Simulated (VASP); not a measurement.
Crystal: Bi.

```xyz
1
Lattice="0.0000 2.5198 2.5198 2.5198 0.0000 2.5198 2.5198 2.5198 0.0000" Properties=species:S:1:pos:R:3 pbc="T T T"
Bi    0.0000    0.0000    0.0000
```

This isn't the form of Bi at room conditions, which is rhombohedral.

```yaml
Program: VASP 6.6.1
Task: relaxation of cell and atoms
Functional: LDA
Potentials_or_basis: VASP PAW LDA potentials, release 64 (Bi_d)
Cutoff: 500 eV
k_mesh: 14 × 14 × 14
Occupations: fermi-dirac, width 0.08 eV
Spin: no spin polarisation
```

At the start: pressure -4.1 GPa; volume 32.00 Å³/atom.

Problem. Where does the relaxation end?

Solution. Over 3 steps the energy falls by 32.9 meV/atom and the volume is 29.59 Å³/atom (-7.5 %); space group Fm-3m (No. 225, to 0.1 Å) before and after.

Step by step:
| step | energy change (eV) | largest force (eV/Å) | pressure (GPa) | volume (Å³) |
| --- | --- | --- | --- | --- |
| 1 | 0.0000 | 0.0000 | -4.06 | 32.00 |
| 2 | -0.0228 | 0.0000 | 2.84 | 28.39 |
| 3 | -0.0329 | 0.0000 | 0.02 | 29.59 |

Final structure:
```
Bi
1.0
     0.00000    2.45496    2.45496
     2.45496    0.00000    2.45496
     2.45496    2.45496    0.00000
Bi
1
Direct
  0.00000 0.00000 0.00000
```

Cost: the LDA cell relaxation behind this took 62 s on one MPI rank of Intel Xeon (Emerald Rapids). Command: `mpirun -np 1 vasp_std > vasp.out`. The host was shared with other jobs, which can slow a run.
